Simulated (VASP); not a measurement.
# Ti (P6/mmm) in VASP: relaxation of shape and atoms at fixed volume with PBE

Aim: the relaxation of shape and atoms at fixed volume of Ti with PBE.

All numbers are computed with VASP 6.6.1; they aren't measurements. Logs are shortened: lines on timing, memory, paths and dates and some standing lists are left out, and cuts for length are marked.

## 1. The cell of the first run

Symmetry: P6/mmm, No. 191, hexagonal system. Conventional cell: a = 4.672 Å, b = 4.672 Å, c = 2.884 Å, α = 90.00°, β = 90.00°, γ = 120.00°. Ti (site symmetry 6/mmm) has 14 Ti at 2.88 to 3.06 Å within 3.8 Å. Within 3.6 Å of Ti (site symmetry -6m2) lie 11 Ti at 2.70 to 3.06 Å.

This isn't the form of Ti at room conditions, which is hcp.

## 2. Relaxation of shape and atoms at fixed volume, PBE (18.17 Å³/atom)

The input, INCAR:

```
SYSTEM = Ti
ALGO     = All            ! electronic algorithm
EDIFF    = 1E-7           ! SCF threshold, eV
EDIFFG   = -0.01          ! ionic threshold
ENCUT    = 550            ! plane-wave cutoff, eV
GGA      = PE             ! functional
GGA_COMPAT= .False.      
IBRION   = 2              ! ionic algorithm
ISEARCH  = 1            
ISIF     = 4              ! what is computed and relaxed
ISMEAR   = 0              ! smearing method
KPAR     = 4            
LASPH    = .True.         ! aspherical terms in the spheres
LCHARG   = .False.        ! write CHGCAR
LREAL    = .False.        ! projectors in reciprocal space
LWAVE    = .False.        ! write WAVECAR
NELM     = 300            ! most SCF steps
NELMIN   = 4            
NSW      = 50             ! ionic steps
PREC     = Accurate       ! precision mode
SIGMA    = 0.1            ! smearing width, eV
```

The input, KPOINTS:

```
k-points
0
Gamma
  12 12 14
  0 0 0
```

The input, POSCAR:

```
Ti
1.0
    4.6717563655      0.0000000000      0.0000000000
   -2.3358781827      4.0458596928      0.0000000000
    0.0000000000      0.0000000000      2.8842916279
Ti
3
Direct
    0.0000000000      0.0000000000      0.0000000000
    0.3333333333      0.6666666667      0.5000000000
    0.6666666667      0.3333333333      0.5000000000
```

Potentials or basis: VASP PAW PBE potentials, release 64 (Ti_sv).

Started as:

```bash
> cat potpaw_PBE.64/Ti_sv/POTCAR > POTCAR
> mpirun -np 4 vasp_std > vasp.out
```

OUTCAR:

```text
SYSTEM = Ti
   EDIFF = 1E-7
   EDIFFG = -0.01
   ENCUT = 550
   GGA = PE
   IBRION = 2
   ISIF = 4
   ISMEAR = 0
   LASPH = .True.
   LREAL = .False.
   NELM = 300
   NELMIN = 4
   NSW = 50
   PREC = Accurate

 ion  position               nearest neighbor table
   1  0.000  0.000  0.000-
   2  0.333  0.667  0.500-   3 2.70   3 2.70   3 2.70
   3  0.667  0.333  0.500-   2 2.70   2 2.70   2 2.70

  LATTYP: Found a hexagonal cell.
 ALAT       =     4.6717563655
 C/A-ratio  =     0.6173891364

  Lattice vectors:

 A1 = (   4.6717563655,   0.0000000000,   0.0000000000)
 A2 = (  -2.3358781827,   4.0458596928,   0.0000000000)
 A3 = (   0.0000000000,   0.0000000000,   2.8842916279)

Analysis of symmetry for initial positions (statically):
=====================================================================
 Subroutine PRICEL returns:
 Original cell was already a primitive cell.

 Routine SETGRP: Setting up the symmetry group for a
 hexagonal supercell.

 Subroutine GETGRP returns: Found 24 space group operations
 (whereof 24 operations were pure point group operations)
 out of a pool of 24 trial point group operations.

The static configuration has the point symmetry D_6h.

Analysis of symmetry for dynamics (positions and initial velocities):
=====================================================================
 Subroutine PRICEL returns:
 Original cell was already a primitive cell.

 Routine SETGRP: Setting up the symmetry group for a
 hexagonal supercell.

 Subroutine GETGRP returns: Found 24 space group operations
 (whereof 24 operations were pure point group operations)
 out of a pool of 24 trial point group operations.

The dynamic configuration has the point symmetry D_6h.

 Subroutine INISYM returns: Found 24 space group operations
 (whereof 24 operations are pure point group operations),
 and found     1 'primitive' translations

----------------------------------------------------------------------------------------

                                     Primitive cell

  volume of cell :      54.5168

  direct lattice vectors                    reciprocal lattice vectors
     4.671756366  0.000000000  0.000000000     0.214052258  0.123583129  0.000000000
    -2.335878183  4.045859693  0.000000000     0.000000000  0.247166258  0.000000000
     0.000000000  0.000000000  2.884291628     0.000000000  0.000000000  0.346705579

  length of vectors
     4.671756366  4.671756365  2.884291628     0.247166258  0.247166258  0.346705579

  position of ions in fractional coordinates (direct lattice)
     0.000000000  0.000000000  0.000000000
     0.333333333  0.666666667  0.500000000
     0.666666667  0.333333333  0.500000000

  ion indices of the primitive-cell ions
   primitive index   ion index
                 1           1
                 2           2
                 3           3

----------------------------------------------------------------------------------------

 KPOINTS: k-points

Automatic generation of k-mesh.
 Grid dimensions read from file:
 generate k-points for:   12   12   14

 Generating k-lattice:

  Cartesian coordinates                     Fractional coordinates (reciprocal lattice)
     0.017837688  0.010298594  0.000000000     0.083333333  0.000000000  0.000000000
     0.000000000  0.020597188  0.000000000     0.000000000  0.083333333  0.000000000
     0.000000000  0.000000000  0.024764684     0.000000000  0.000000000  0.071428571

  Length of vectors
     0.020597188  0.020597188  0.024764684

  Shift w.r.t. Gamma in fractional coordinates (k-lattice)
     0.000000000  0.000000000  0.000000000

 Subroutine IBZKPT returns following result:
 ===========================================

 Found    152 irreducible k-points:

 Following reciprocal coordinates:
            Coordinates               Weight
  0.000000  0.000000  0.000000      1.000000
  0.083333  0.000000  0.000000      6.000000
  0.166667  0.000000  0.000000      6.000000
  0.250000  0.000000  0.000000      6.000000
  0.333333  0.000000  0.000000      6.000000
  0.416667  0.000000  0.000000      6.000000
[... 16 lines left out ...]
  0.250000  0.000000  0.071429     12.000000
  0.333333  0.000000  0.071429     12.000000
 [... further k-points ...]
   k-points           NKPTS =    152   k-points in BZ     NKDIM =    152   number of bands    NBANDS=     22
   number of dos      NEDOS =    301   number of ions     NIONS =      3
   total plane-waves  NPLWV =  31104
   dimension x,y,z NGX =    36 NGY =   36 NGZ =   24
   dimension x,y,z NGXF=    72 NGYF=   72 NGZF=   48
   ions per type =               3
   NGX,Y,Z   is equivalent  to a cutoff of  12.81, 12.81, 13.83 a.u.
   NGXF,Y,Z  is equivalent  to a cutoff of  25.62, 25.62, 27.67 a.u.
 SYSTEM =  Ti
   PREC   = accura    normal or accurate (medium, high low for compatibility)
   ISTART =      0    job   : 0-new  1-cont  2-samecut
   ICHARG =      2    charge: 1-file 2-atom 10-const
   ISPIN  =      1    spin polarized calculation?
   LNONCOLLINEAR =      F non collinear calculations
   LSORBIT =      F    spin-orbit coupling
   LASPH  =      T    aspherical Exc in radial PAW
   ENCUT  =  550.0 eV  40.42 Ry    6.36 a.u.   8.93  8.93  5.52*2*pi/ulx,y,z
   NELM   =    300;   NELMIN=  4; NELMDL= -5     # of ELM steps
   EDIFF  = 0.1E-06   stopping-criterion for ELM
   LREAL  =      F    real-space projection
   EDIFFG = -.1E-01   stopping-criterion for IOM
   NSW    =     50    number of steps for IOM
   IBRION =      2    ionic relax: 0-MD 1-quasi-New 2-CG
   NFREE  =      1    steps in history (QN), initial steepest desc. (CG)
   ISIF   =      4    stress and relaxation
   ISYM   =      2    0-nonsym 1-usesym 2-fastsym
   POTIM  = 0.5000    time-step for ionic-motion
   TEBEG  =    0.0;   TEEND  =   0.0 temperature during run
   PSTRESS=    0.0 pullay stress
   NELECT =      36.0000    total number of electrons
   NUPDOWN=      -1.0000    fix difference up-down
   EMIN   =  10.00;   EMAX   =-10.00  energy-range for DOS
   EFERMI =   0.00;   METHOD = LEGACY
   ISMEAR =     0;   SIGMA  =   0.10  broadening in eV -4-tet -1-fermi 0-gaus
   EFERMI_NEDOS =   21; number of points for ismear=-14 and -15
   IALGO  =     58    algorithm
   IMIX   =      4    mixing-type and parameters
     AMIX     =   0.40;   BMIX     =  1.00
     AMIX_MAG =   1.60;   BMIX_MAG =  1.00
  volume/ion in A,a.u.               =      18.17       122.63
  Fermi-wavevector in a.u.,A,eV,Ry     =   1.425604  2.694001 27.651761  2.032347
  Thomas-Fermi vector in A             =   2.545970
   LORBIT       =      0    0 simple, 1 ext, 2 COOP (PROOUT), +10 PAW based schemes
   GGA     = PE    functional components
   LHFCALC =     F    Hartree Fock is set to
   AEXX    =    0.0000 exact exchange contribution
   IVDW    =     0    specifies the selected vdW correction
   LEPSILON=     F    determine dielectric tensor
   LRPA    =     F    only Hartree local field effects (RPA)
 conjugate gradient relaxation of ions
 non-spin polarized calculation
 Gauss-broadening in eV      SIGMA  =   0.10
  energy-cutoff  :      550.00
  volume of cell :       54.52
 maximum number of plane-waves:      1619
 NGX is ok and might be reduce to    36

 number of electron      36.0000010 magnetization

 Free energy of the ion-electron system (eV)
  ---------------------------------------------------
  ext. energy  EPLUGINS =         0.00000000
  ---------------------------------------------------
  free energy    TOTEN  =       -23.46704708 eV

  energy without entropy =      -23.45354289  energy(sigma->0) =      -23.46029499

 E-fermi :   7.7481     XC(G=0): -11.2860

 val. band max:        7.7463775483   @ k =   0.5000   0.0000   0.2143
 cond. band min:       7.7493134701   @ k =   0.3333   0.3333   0.2143
 fundamental gap:      0.0029359218
 Fermi energy:         7.7480550430

 k-point     1 :       0.0000    0.0000    0.0000
  band No.  band energies     occupation
      1     -49.2547      2.00000
      2     -48.9844      2.00000
      3     -48.8512      2.00000
      4     -25.5488      2.00000
      5     -25.5488      2.00000
      6     -25.3979      2.00000
[... 14 lines left out ...]
     21       8.9653      0.00000
     22       8.9653      0.00000

 k-point     2 :       0.0833    0.0000    0.0000
  band No.  band energies     occupation
      1     -49.2542      2.00000
      2     -48.9828      2.00000
      3     -48.8533      2.00000
      4     -25.5601      2.00000
      5     -25.5572      2.00000
      6     -25.3867      2.00000
[... 14 lines left out ...]
     21       8.9136      0.00000
     22       9.0878      0.00000

 k-point     3 :       0.1667    0.0000    0.0000
  band No.  band energies     occupation
      1     -49.2528      2.00000
      2     -48.9781      2.00000
      3     -48.8596      2.00000
      4     -25.5854      2.00000
      5     -25.5691      2.00000
      6     -25.3617      2.00000
[... 14 lines left out ...]
     21       8.7670      0.00000
     22       9.1616      0.00000

 k-point     4 :       0.2500    0.0000    0.0000
  band No.  band energies     occupation
      1     -49.2510      2.00000
      2     -48.9705      2.00000
      3     -48.8693      2.00000
      4     -25.6126      2.00000
      5     -25.5701      2.00000
      6     -25.3348      2.00000
[... 14 lines left out ...]
     21       8.5529      0.00000
     22       8.9617      0.00000

 k-point     5 :       0.3333    0.0000    0.0000
  band No.  band energies     occupation
      1     -49.2492      2.00000
      2     -48.9606      2.00000
      3     -48.8812      2.00000
      4     -25.6353      2.00000
      5     -25.5576      2.00000
      6     -25.3124      2.00000
[... 417 lines left out ...]
 k-point    22 :       0.1667    0.0000    0.0714
  band No.  band energies     occupation
      1     -49.2504      2.00000
      2     -48.9762      2.00000
      3     -48.8575      2.00000
      4     -25.5805      2.00000
      5     -25.5652      2.00000
      6     -25.3608      2.00000
[... 14 lines left out ...]
     21       8.7583      0.00000
     22       9.1036      0.00000

 k-point    23 :       0.2500    0.0000    0.0714
  band No.  band energies     occupation
      1     -49.2487      2.00000
      2     -48.9684      2.00000
      3     -48.8672      2.00000
      4     -25.6071      2.00000
      5     -25.5667      2.00000
      6     -25.3350      2.00000
[... 14 lines left out ...]
     21       8.5654      0.00000
     22       8.9952      0.00000

 k-point    24 :       0.3333    0.0000    0.0714
  band No.  band energies     occupation
      1     -49.2470      2.00000
      2     -48.9585      2.00000
      3     -48.8791      2.00000
      4     -25.6293      2.00000
      5     -25.5551      2.00000
      6     -25.3136      2.00000
[... 14 lines left out ...]
     21       8.3546      0.00000
     22       8.8361      0.00000

 [... further k-points ...]

------------------------ aborting loop because EDIFF is reached ----------------------------------------

  FORCE on cell =-STRESS in cart. coord.  units (eV):
  Direction    XX          YY          ZZ          XY          YZ          ZX
  --------------------------------------------------------------------------------------
  -------------------------------------------------------------------------------------
  Total       -2.0422274     -2.0422274     -2.0662426     -0.0000000      0.0000000      0.0000000
  in kB      -60.0184121    -60.0184121    -60.7241876     -0.0000000      0.0000000      0.0000000
  external PRESSURE =     -60.2536706 kB  Pullay stress =       0.0000000 kB

 VOLUME and BASIS-vectors are now :
 -----------------------------------------------------------------------------
  energy-cutoff  :      550.00
  volume of cell :       54.52
      direct lattice vectors                 reciprocal lattice vectors
     4.671756366  0.000000000  0.000000000     0.214052258  0.123583129  0.000000000
    -2.335878183  4.045859693  0.000000000     0.000000000  0.247166258  0.000000000
     0.000000000  0.000000000  2.884291628     0.000000000  0.000000000  0.346705579

 POSITION                                       TOTAL-FORCE (eV/Angst)
 -----------------------------------------------------------------------------------
      0.00000      0.00000      0.00000         0.000000      0.000000     -0.000000
     -0.00000      2.69724      1.44215         0.000000      0.000000      0.000000
      2.33588      1.34862      1.44215        -0.000000     -0.000000     -0.000000
 -----------------------------------------------------------------------------------
    total drift:                                0.000000      0.000000     -0.000000

  FREE ENERGIE OF THE ION-ELECTRON SYSTEM (eV)
  ---------------------------------------------------
  free  energy   TOTEN  =       -23.4670470821 eV

  energy  without entropy=      -23.4535423290  energy(sigma->0) =      -23.46029471

 reached required accuracy - stopping structural energy minimisation
```

Wall time 65 s (4 MPI ranks of Intel Xeon 6975P-C (Granite Rapids), shared host); peak memory 0.43 GiB.

What came out:

- Free energy: -23.4670 eV
- Pressure after relaxing: -6.0 GPa
- Band gap on the k mesh: zero (bands 18 and 19 overlap by 0.22 eV)

Final structure:
```xyz
3
Lattice="4.6718 0.0000 0.0000 -2.3359 4.0459 0.0000 0.0000 0.0000 2.8843" Properties=species:S:1:pos:R:3 pbc="T T T"
Ti    0.0000    0.0000    0.0000
Ti    0.0000    2.6972    1.4421
Ti    2.3359    1.3486    1.4421
```
